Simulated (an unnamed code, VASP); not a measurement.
# BiN in VASP and in the unnamed code

```
Bi N
1.0
     3.13855    0.00000    0.00000
     0.00000    3.13855    0.00000
     0.00000    0.00000    3.13855
Bi N
1 1
Cartesian
  0.0000 0.0000 0.0000
  1.5693 1.5693 1.5693
```

Alike in both runs: task single point; functional PBEsol; k mesh 6 × 6 × 6; occupations gaussian, width 0.05 eV; no spin polarisation.

|  | VASP | unnamed code |
| --- | --- | --- |
| version | VASP 6.6.1 | unnamed code |
| potentials or method | VASP PAW PBE potentials, release 64 (Bi_d, N) | scalar-relativistic, plane waves, PAW |
| plane-wave cutoff (eV) | 600 | 420 |
| valence electrons in the cell | 20 | 20 |

```tsv
	VASP	unnamed code	unnamed code less VASP
gap on the k mesh at the Fermi level (eV)	none	none	-
pressure (GPa)	0.0	0.0	+0.01
```

VASP's potentials were made for PBE, not for PBEsol. A gap of «none» marks a metal or a gap that the smearing closes.

Neither program's run includes spin-orbit coupling.

How long it took:

- unnamed code: 1 s of wall time on 1 thread (processor not recorded), started by `dft run input.yaml --threads 1 --pin off --max-ram 1228MiB --backend cpu --events-out ev --progress --plain --runs-dir out`.

Each run was timed once on a shared host, so it is rough. A time includes anything else that the run computed. The unnamed code was a development build.
